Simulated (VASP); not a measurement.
# BAs (F-43m) in VASP: phonons with r2SCAN

Aim: the phonons of BAs with r2SCAN.

Everything below comes from runs of VASP 6.6.1. Logs are shortened: lines on timing, memory, paths and dates and some standing lists are left out, and cuts for length are marked.

**1. The cell of the first run**

The structure is cubic, space group F-43m (No. 216). Conventional cell: a = 4.777 Å, b = 4.777 Å, c = 4.777 Å, α = 90.00°, β = 90.00°, γ = 90.00°. Within 2.7 Å of B (site symmetry -43m) lie 4 As at 2.07 Å. Within 2.7 Å of As (site symmetry -43m) lie 4 B at 2.07 Å.

**2. Phonons, r2SCAN**

File INCAR:

```
SYSTEM = BAs
PREC = Accurate
ENCUT = 550
EDIFF = 1E-8
ISMEAR = 0
SIGMA = 0.3
LREAL = .False.
LASPH = .True.
NELM = 120
ALGO = Normal
ISIF = 2
LWAVE = .False.
LCHARG = .False.
METAGGA = R2SCAN
LMIXTAU = .True.
NBANDS = 11
IBRION = 6
NFREE = 2
POTIM = 0.015
NSW = 1
GGA_COMPAT = .False.
```

File KPOINTS:

```
regular mesh
0
Gamma
  6 6 6
  0 0 0
```

File POSCAR:

```
BAs
1.0
    0.0000000000      2.3885000000      2.3885000000
    2.3885000000      0.0000000000      2.3885000000
    2.3885000000      2.3885000000      0.0000000000
B As
1 1
Direct
    0.0000000000      0.0000000000      0.0000000000
    0.2500000000      0.2500000000      0.2500000000
```

Potentials or basis: VASP PAW PBE potentials, release 64 (B, As).

Started as:

```
$ cat potpaw_PBE.64/B/POTCAR potpaw_PBE.64/As/POTCAR > POTCAR
$ mpirun -np 1 vasp_std > vasp.out
```

OUTCAR:

```text
SYSTEM = BAs
   PREC = Accurate
   ENCUT = 550
   EDIFF = 1E-8
   ISMEAR = 0
   LREAL = .False.
   LASPH = .True.
   NELM = 120
   ISIF = 2
   METAGGA = R2SCAN
   IBRION = 6
   NFREE = 2
   POTIM = 0.015
   NSW = 1

 ion  position               nearest neighbor table
   1  0.000  0.000  0.000-   2 2.07   2 2.07   2 2.07   2 2.07
   2  0.250  0.250  0.250-   1 2.07   1 2.07   1 2.07   1 2.07

  LATTYP: Found a face centered cubic cell.
 ALAT       =     4.7770000000

  Lattice vectors:

 A1 = (   0.0000000000,   2.3885000000,   2.3885000000)
 A2 = (   2.3885000000,   0.0000000000,   2.3885000000)
 A3 = (   2.3885000000,   2.3885000000,   0.0000000000)

Analysis of symmetry for initial positions (statically):
=====================================================================
 Subroutine PRICEL returns:
 Original cell was already a primitive cell.

 Routine SETGRP: Setting up the symmetry group for a
 face centered cubic supercell.

 Subroutine GETGRP returns: Found 24 space group operations
 (whereof 24 operations were pure point group operations)
 out of a pool of 48 trial point group operations.

The static configuration has the point symmetry T_d .

Analysis of symmetry for dynamics (positions and initial velocities):
=====================================================================
 Subroutine PRICEL returns:
 Original cell was already a primitive cell.

 Routine SETGRP: Setting up the symmetry group for a
 face centered cubic supercell.

 Subroutine GETGRP returns: Found 24 space group operations
 (whereof 24 operations were pure point group operations)
 out of a pool of 48 trial point group operations.

The dynamic configuration has the point symmetry T_d .

 Subroutine INISYM returns: Found 24 space group operations
 (whereof 24 operations are pure point group operations),
 and found     1 'primitive' translations

----------------------------------------------------------------------------------------

                                     Primitive cell

  volume of cell :      27.2525

  direct lattice vectors                    reciprocal lattice vectors
     0.000000000  2.388500000  2.388500000    -0.209336404  0.209336404  0.209336404
     2.388500000  0.000000000  2.388500000     0.209336404 -0.209336404  0.209336404
     2.388500000  2.388500000  0.000000000     0.209336404  0.209336404 -0.209336404

  length of vectors
     3.377849094  3.377849094  3.377849094     0.362581287  0.362581287  0.362581287

  position of ions in fractional coordinates (direct lattice)
     0.000000000  0.000000000  0.000000000
     0.250000000  0.250000000  0.250000000

  ion indices of the primitive-cell ions
   primitive index   ion index
                 1           1
                 2           2

----------------------------------------------------------------------------------------

 KPOINTS: regular mesh

Automatic generation of k-mesh.
 Grid dimensions read from file:
 generate k-points for:    6    6    6

 Generating k-lattice:

  Cartesian coordinates                     Fractional coordinates (reciprocal lattice)
    -0.034889401  0.034889401  0.034889401     0.166666667  0.000000000  0.000000000
     0.034889401 -0.034889401  0.034889401     0.000000000  0.166666667  0.000000000
     0.034889401  0.034889401 -0.034889401     0.000000000  0.000000000  0.166666667

  Length of vectors
     0.060430214  0.060430214  0.060430214

  Shift w.r.t. Gamma in fractional coordinates (k-lattice)
     0.000000000  0.000000000  0.000000000

[... 50 lines left out ...]
   TEBEG  =    0.0;   TEEND  =   0.0 temperature during run
   PSTRESS=    0.0 pullay stress
   NELECT =       8.0000    total number of electrons
   NUPDOWN=      -1.0000    fix difference up-down
   EMIN   =  10.00;   EMAX   =-10.00  energy-range for DOS
   EFERMI =   0.00;   METHOD = LEGACY
   ISMEAR =     0;   SIGMA  =   0.30  broadening in eV -4-tet -1-fermi 0-gaus
   EFERMI_NEDOS =   21; number of points for ismear=-14 and -15
   IALGO  =     38    algorithm
   IMIX   =      4    mixing-type and parameters
     AMIX     =   0.40;   BMIX     =  1.00
     AMIX_MAG =   1.60;   BMIX_MAG =  1.00
  volume/ion in A,a.u.               =      13.63        91.95
  Fermi-wavevector in a.u.,A,eV,Ry     =   1.088018  2.056057 16.106360  1.183784
  Thomas-Fermi vector in A             =   2.224191
   LORBIT       =      0    0 simple, 1 ext, 2 COOP (PROOUT), +10 PAW based schemes
   METAGGA = R2SCAN    functional components
   LHFCALC =     F    Hartree Fock is set to
   AEXX    =    0.0000 exact exchange contribution
   IVDW    =     0    specifies the selected vdW correction
   LEPSILON=     F    determine dielectric tensor
   LRPA    =     F    only Hartree local field effects (RPA)
 finite differences with symmetry
 non-spin polarized calculation
 Gauss-broadening in eV      SIGMA  =   0.30
  energy-cutoff  :      550.00
  volume of cell :       27.25
 maximum number of plane-waves:       821
 NGX is ok and might be reduce to    28

--------------------------------------- Ionic step        1  -------------------------------------------

 number of electron       8.0000000 magnetization

 Free energy of the ion-electron system (eV)
  ---------------------------------------------------
  ext. energy  EPLUGINS =         0.00000000
  ---------------------------------------------------
  free energy    TOTEN  =       -22.23783550 eV

  energy without entropy =      -22.23781790  energy(sigma->0) =      -22.23782670

------------------------ aborting loop because EDIFF is reached ----------------------------------------

  FORCE on cell =-STRESS in cart. coord.  units (eV):
  Direction    XX          YY          ZZ          XY          YZ          ZX
  --------------------------------------------------------------------------------------
  -------------------------------------------------------------------------------------
  Total        0.1534096      0.1534096      0.1534096     -0.0000000      0.0000000     -0.0000000
  in kB        9.0189787      9.0189787      9.0189787     -0.0000000      0.0000000     -0.0000000
  external PRESSURE =       9.0189787 kB  Pullay stress =       0.0000000 kB
[... 131 lines left out ...]
--------------------------------------- Ionic step        5  -------------------------------------------

 number of electron       8.0000000 magnetization

 Free energy of the ion-electron system (eV)
  ---------------------------------------------------
  ext. energy  EPLUGINS =         0.00000000
  ---------------------------------------------------
  free energy    TOTEN  =       -22.23588981 eV

  energy without entropy =      -22.23586317  energy(sigma->0) =      -22.23587649

 E-fermi :   6.7650     XC(G=0): -11.1306

 val. band max:        6.1411086515   @ k =   0.0000   0.0000   0.0000
 cond. band min:       7.4908766359   @ k =   0.0000   0.3333   0.3333
 fundamental gap:      1.3497679844
 Fermi energy:         6.7649833508

 k-point     1 :       0.0000    0.0000    0.0000
  band No.  band energies     occupation
      1     -10.1304      2.00000
      2       5.9164      1.99994
      3       6.0299      1.99947
      4       6.1411      1.99673
      5       9.3868      0.00000
      6       9.4712      0.00000
      7       9.5586      0.00000
      8      11.1821      0.00000
      9      16.4024      0.00000
     10      19.4655      0.00000
     11      19.4660      0.00000
[... 309 lines left out ...]
 k-point    24 :       0.0000    0.5000    0.1667
  band No.  band energies     occupation
      1      -6.9359      2.00000
      2      -2.5872      2.00000
      3       2.2103      2.00000
      4       3.2305      2.00000
      5       9.2989      0.00000
      6      11.9426      0.00000
      7      12.8210      0.00000
      8      14.9191      0.00000
      9      18.4839      0.00000
     10      21.3805      0.00000
     11      21.5242      0.00000

 [... further k-points ...]

------------------------ aborting loop because EDIFF is reached ----------------------------------------

  FORCE on cell =-STRESS in cart. coord.  units (eV):
  Direction    XX          YY          ZZ          XY          YZ          ZX
  --------------------------------------------------------------------------------------
  -------------------------------------------------------------------------------------
  Total        0.1538270      0.1571462      0.1571462      0.0000000      0.1027891      0.0000000
  in kB        9.0435163      9.2386560      9.2386560      0.0000000      6.0429891      0.0000000
  external PRESSURE =       9.1736094 kB  Pullay stress =       0.0000000 kB
[... 17 lines left out ...]
  FREE ENERGIE OF THE ION-ELECTRON SYSTEM (eV)
  ---------------------------------------------------
  free  energy   TOTEN  =       -22.2358898124 eV

  energy  without entropy=      -22.2358631740  energy(sigma->0) =      -22.23587649

 INTERNAL STRAIN TENSORS FROM DISPLACED ATOMS
 ============================================

 INTERNAL STRAIN TENSOR FOR ION    1 for displacements in x,y,z  (eV/Angst):
          X           Y           Z          XY          YZ          ZX
  --------------------------------------------------------------------------------
  x     0.00000    -0.00000    -0.00000     0.00000     6.84696     0.00000
  y     0.00000     0.00000     0.00000     0.00000     0.00000     6.84696
  z     0.00000     0.00000     0.00000     6.84696     0.00000     0.00000

 INTERNAL STRAIN TENSOR FOR ION    2 for displacements in x,y,z  (eV/Angst):
          X           Y           Z          XY          YZ          ZX
  --------------------------------------------------------------------------------
  x     0.00000     0.00000     0.00000     0.00000    -6.85166     0.00000
  y     0.00000    -0.00000     0.00000     0.00000     0.00000    -6.85166
  z     0.00000     0.00000     0.00000    -6.85166     0.00000     0.00000

 Eigenvectors and eigenvalues of the dynamical matrix
 ----------------------------------------------------

   1 f  =   21.152761 THz   132.906719 2PiTHz  705.580168 cm-1    87.480752 meV
             X         Y         Z           dx          dy          dz
      0.000000  0.000000  0.000000    -0.000000    0.934836   -0.000000
      1.194250  1.194250  1.194250    -0.000000   -0.355079    0.000000
[... 21 lines left out ...]
   6 f/i=    0.000632 THz     0.003970 2PiTHz    0.021075 cm-1     0.002613 meV
             X         Y         Z           dx          dy          dz
      0.000000  0.000000  0.000000    -0.355079   -0.000000    0.000000
      1.194250  1.194250  1.194250    -0.934836    0.000000    0.000000

 ELASTIC MODULI CONTR FROM IONIC RELAXATION (kBar)
 Direction    XX          YY          ZZ          XY          YZ          ZX
 --------------------------------------------------------------------------------
 XX          -0.0000     -0.0000     -0.0000     -0.0000      0.0000     -0.0000
 YY          -0.0000     -0.0000     -0.0000      0.0000      0.0000     -0.0000
 ZZ          -0.0000     -0.0000     -0.0000      0.0000      0.0000     -0.0000
 XY          -0.0000      0.0000      0.0000   -159.4659      0.0000     -0.0000
 YZ           0.0000      0.0000      0.0000      0.0000   -159.4659     -0.0000
 ZX          -0.0000     -0.0000     -0.0000     -0.0000     -0.0000   -159.4659
 --------------------------------------------------------------------------------
```

Run time: 6.1 min. Hardware: 1 thread of Intel Xeon 8481C, shared host; peak memory 0.18 GiB.

Results:

```yaml
Highest_phonon_frequency_at_Γ_LO-TO_splitting_left_out: 706 cm⁻¹
```

Phonon frequencies in cm⁻¹ (negative: imaginary):
```tsv
q point	frequencies
(0.000, 0.000, 0.000)	0 0 0 706 706 706
```

Caveat: the k points lie up to 0.38 Å⁻¹ apart; so wide a smearing shifts energies and pressures; the PAW data sets were made with another functional, which shifts forces and pressure a little.
